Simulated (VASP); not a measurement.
Runs of VASP 6.6.1 on HgTe. The structure is that of space group R3m (No. 160), or close to it. The cells are those of the table. 

```tsv
cell	gap on the mesh (eV)	pressure (GPa)	largest force (eV/Å)
a = 4.455 Å, angles 63.2°, 2 atoms	0.23	4.7	(b)
a = 4.345 Å, angles 67.3°, 2 atoms	-	7.0	(d)
a = 4.061 Å, 2 atoms	none	(a)	(c)
a = 4.181 Å, angles 75.3°, 2 atoms	none	18.8	9.23
a = 5.236 Å, angles 45.7°, 2 atoms	none	11.8	1.46
```

Alike in all rows: task single point; level PBE; potentials or basis VASP PAW PBE potentials, release 64 (Hg, Te); no spin polarisation; k mesh 14 × 14 × 14; cutoff (eV) 520; smearing gaussian 0.15 eV.

Q: Estimate the missing entries.

A: (a) 78.9; (b) 0.74; (c) 52.83; (d) 2.31.

Caveats: spin-orbit coupling is left out, which moves the levels of the heavy elements; forces of over 1 eV/Å act on the atoms, so gaps and moduli don't describe the material at rest (some runs).

A k mesh can miss the band edges, and the runs leave out spin-orbit coupling on Hg, Te.

A gap of «none» marks levels without a gap at the run's occupations.

Time and hardware: 5 timed runs behind this (PBE single point; inputs of 2 atoms) took 2.1 to 5.3 min of wall time each (median 3.2 min), on one MPI rank of AMD EPYC 7R43 (Zen 3) or Intel Xeon Platinum 8488C (Sapphire Rapids). Launch command: `mpirun -np 1 vasp_std > vasp.out`. The hosts were shared, so the times are rough.
